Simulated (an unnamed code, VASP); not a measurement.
**Ag: VASP beside the unnamed code**

```
Ag
1.0
     0.00000    1.99966    1.99966
     1.99966    0.00000    1.99966
     1.99966    1.99966    0.00000
Ag
1
Cartesian
  0.0000 0.0000 0.0000
```

Alike in both runs: task single point; functional LDA; k mesh 13 × 13 × 13; occupations methfessel-paxton of order 1, width 0.3 eV; no spin polarisation.

```csv
,VASP,unnamed code
version,VASP 6.6.1,unnamed code
potentials or method,"VASP PAW LDA potentials, release 64 (Ag), cutoff 520 eV","plane waves (420 eV) with PAW, scalar-relativistic"
valence electrons in the cell,11,19
```

VASP gave:

```
pressure (GPa) : 0.1
```

Problem. Estimate the unnamed code's values.

Solution. Pressure (GPa): 0.0.

LDA's correlation is that of Perdew and Zunger in VASP and of Perdew and Wang (1992) in the unnamed code. VASP's potentials hold 11 valence electrons a cell and the unnamed code's 19, so a difference there can come from the potentials and not from the codes.

Time and hardware:

- unnamed code: 0.56 s of wall time on 2 threads of an Intel Xeon 6975P-C (Granite Rapids), started by `dft run input.yaml --threads 2 --pin off --max-ram 5120MiB --backend cpu --events-out ev --progress --plain --runs-dir out`.

Each run was timed once on a host shared with other jobs, which can slow it. A run may also have computed things that aren't shown. The unnamed code was a development build.
